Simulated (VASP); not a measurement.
Input of a VASP 6.6.1 run:

Contents of INCAR:

```
PREC = Accurate
ENCUT = 600
EDIFF = 1E-6
ISMEAR = 0
SIGMA = 0.05
LREAL = F
LASPH = T
NELM = 80
ALGO = Normal
ISIF = 4
LWAVE = F
LCHARG = F
GGA = PE
IBRION = 2
NSW = 60
EDIFFG = -0.01
```

The input KPOINTS:

```
regular mesh
0
Gamma
  14 14 14
```

The input POSCAR:

```
MnO
1.0
    1.5363323816      0.8870019154      2.0199481847
   -1.5363323816      0.8870019154      2.0199481847
    0.0000000000     -1.7740038268      2.0199481865
Mn O
1 1
Direct
    1.0000000000      0.0000000000      0.0000000000
    0.5000000000      0.5000000000      0.5000000000
```

Potentials or basis: VASP PAW PBE potentials, release 64 (Mn_pv, O).

The run is started by

```sh
$ cat potpaw_PBE.64/Mn_pv/POTCAR potpaw_PBE.64/O/POTCAR > POTCAR
$ mpirun -np 1 vasp_std > vasp.out
```

Q: What does it give for the band gap on the k mesh?

A: Zero (an odd number of electrons rules out a gap without spin polarisation).

Step by step:
```csv
step,energy change (eV),largest force (eV/Å),pressure (GPa),volume (Å³)
1,0.0000,0.0000,6.23,16.52
2,-0.0002,0.0000,6.04,16.52
3,-0.0003,0.0000,5.92,16.52
```

Caveat: an odd number of electrons without spin polarisation forces a metal; a magnetic or distorted state may lie lower; the run has no spin polarisation; semilocal functionals often make such compounds metallic where correlation or magnetic order opens a gap, which also shifts bond lengths. With open d or f shells a metallic result of PBE can be an artefact of self-interaction; +U or a hybrid may open a gap.

The PBE cell relaxation behind this (2 atoms in its input) took 72 s of wall time on one MPI rank of Intel Xeon Platinum 8259CL (Skylake/Cascade Lake). The host was shared with other jobs.
